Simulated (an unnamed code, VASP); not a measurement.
# Ca in VASP and in the unnamed code

The input INCAR:

```
ALGO = Fast ; EDIFF = 1E-7
EDIFFG = -0.01 ; ENCUT = 600
GGA = PS ; IBRION = 2
ISIF = 3 ; ISMEAR = 0
LASPH = T ; LCHARG = F
LREAL = F ; LWAVE = F
NELM = 100 ; NSW = 100
PREC = Accurate ; SIGMA = 0.1
```

KPOINTS

```
k-points
0
Gamma
  18 18 18
```

Contents of POSCAR:

```
Ca
1.0
    0.0000000000      2.7884079385      2.7884079385
    2.7884079385      0.0000000000      2.7884079385
    2.7884079385      2.7884079385      0.0000000000
Ca
1
Direct
    0.0000000000      0.0000000000      0.0000000000
```

Input for the unnamed code:

```yaml
crystal:
  lattice:
    - [0.0, 2.7884079385, 2.7884079385]
    - [2.7884079385, 0.0, 2.7884079385]
    - [2.7884079385, 2.7884079385, 0.0]
  atoms:
    - { symbol: Ca, position: [0.0, 0.0, 0.0] }
basis:
  ecutwfc: 420
kpoints:
  mp_grid: { grid: [18, 18, 18] }
hamiltonian:
  xc: pbesol
scf:
  occupations: { method: gaussian, width: 0.1 }
output:
  forces: true
  stress: true
  eigenvalues: true
relax:
  adjacent_minimum: "off"
  f_tol: 0.01
  max_steps: 80
  cell: { stress_tol: 0.05 }
```

Alike in both runs: task relaxation of cell and atoms; functional PBEsol; k mesh 18 × 18 × 18; occupations gaussian, width 0.1 eV; no spin polarisation.

|  | VASP | unnamed code |
| --- | --- | --- |
| version | VASP 6.6.1 | unnamed code |
| potentials or method | VASP PAW PBE potentials, release 64 (Ca_sv) | scalar-relativistic, plane waves, PAW |
| plane-wave cutoff (eV) | 600 | 420 |
| valence electrons in the cell | 10 | 10 |

```csv
,VASP,unnamed code,unnamed code less VASP
"gap on the k mesh at the Fermi level, each at its own relaxed structure (eV)",none,none,-
relaxed volume (Å³/atom),40.72,40.59,-0.124
relaxed length of the cell vector where the two differ most in proportion (Å),3.862,3.858,-0.0039
```

VASP's potentials were made for PBE, not for PBEsol. A gap of «none» marks a metal or a gap that the smearing closes.
